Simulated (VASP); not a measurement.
# Fe: relaxation of cell and atoms with PBE

Crystal: Fe.

```xyz
2
Lattice="-1.2438 1.2438 3.6653 1.2438 -1.2438 3.6653 1.2438 1.2438 -3.6653" Properties=species:S:1:pos:R:3 pbc="T T T"
Fe    0.0000    0.0000    6.2412
Fe    0.0000    0.0000    1.0894
```

```
Program                : VASP 6.6.1
Task                   : relaxation of cell and atoms
Functional             : PBE
Potentials or basis    : VASP PAW PBE potentials, release 64 (Fe)
Cutoff                 : 600 eV
k mesh                 : 10 × 10 × 10
Occupations            : gaussian, width 0.1 eV
Spin                   : no spin polarisation
Dipole correction      : no
Further INCAR settings : ALGO = Normal; EDIFF = 1e-06; IBRION = 2; EDIFFG = -0.04; NSW = 90; ISIF = 3
```

| Quantity | Value |
| --- | --- |
| Relaxed volume | 11.30 Å³/atom |
| Relaxed cell | a = 4.059 Å, b = 4.059 Å, c = 4.059 Å, α = 144.34°, β = 144.34°, γ = 51.32° |
| Space group after relaxing (to 0.1 Å) | I4/mmm (No. 139) |
| Energy gained by relaxing | 0.1 meV/atom |
| Ionic steps | 3 |
| Pressure after relaxing | 0.1 GPa |
| Largest force after relaxing | 0.025 eV/Å |
| Band gap on the k mesh | zero (bands 8 and 9 overlap by 1.98 eV) |

Forces on the atoms (eV/Å):
```
Fe   0.000  0.000  0.025
Fe   0.000  0.000 -0.025
```

Stress tensor (GPa, compression positive):
```
0.11 0.00 0.00
0.00 0.11 0.00
0.00 0.00 0.01
```

The path:
```
step  energy change (eV)  largest force (eV/Å)  pressure (GPa)  volume (Å³)
   1              0.0000                0.0261           -0.77        22.68
   2              0.0001                0.0235            1.14        22.50
   3             -0.0002                0.0254            0.08        22.60
```

Final structure:
```cif
data_structure
_symmetry_space_group_name_H-M 'P 1'
_symmetry_Int_Tables_number 1
_cell_length_a 4.0586
_cell_length_b 4.0586
_cell_length_c 4.0586
_cell_angle_alpha 144.342
_cell_angle_beta 144.342
_cell_angle_gamma 51.316
_cell_volume 22.60
loop_
_atom_site_label
_atom_site_type_symbol
_atom_site_fract_x
_atom_site_fract_y
_atom_site_fract_z
_atom_site_occupancy
Fe1 Fe 0.85147 0.85147 0.00000 1
Fe2 Fe 0.14853 0.14853 0.00000 1
```

Levels at points of the mesh, in eV from the Fermi level:
```csv
k point,band 4,band 5,band 6,band 7,band 8,band 9,band 10,band 11,band 12
"(0.00, 0.00, 0.00)",-1.88,-1.85,-0.83,-0.83,-0.19,-0.09,-0.09,1.05,3.40
"(0.50, 0.00, 0.00)",-2.36,-1.66,-1.44,-1.04,-0.28,0.48,1.06,2.04,3.63
"(0.50, 0.50, 0.00)",-2.98,-1.75,-1.09,0.93,1.16,1.26,1.34,3.44,7.72
"(0.50, 0.50, 0.50)",-3.19,-1.78,-1.78,-1.36,-0.06,0.90,1.14,1.21,1.21
```

Run time: 54 s on 1 thread of Intel(R) Xeon(R) Platinum 8488C (Sapphire Rapids), on a shared host, peak memory 0.19 GiB.

Caveat: the run has no spin polarisation. Spin polarisation is off, so any magnetic state and its effect on volume and gap are missing.
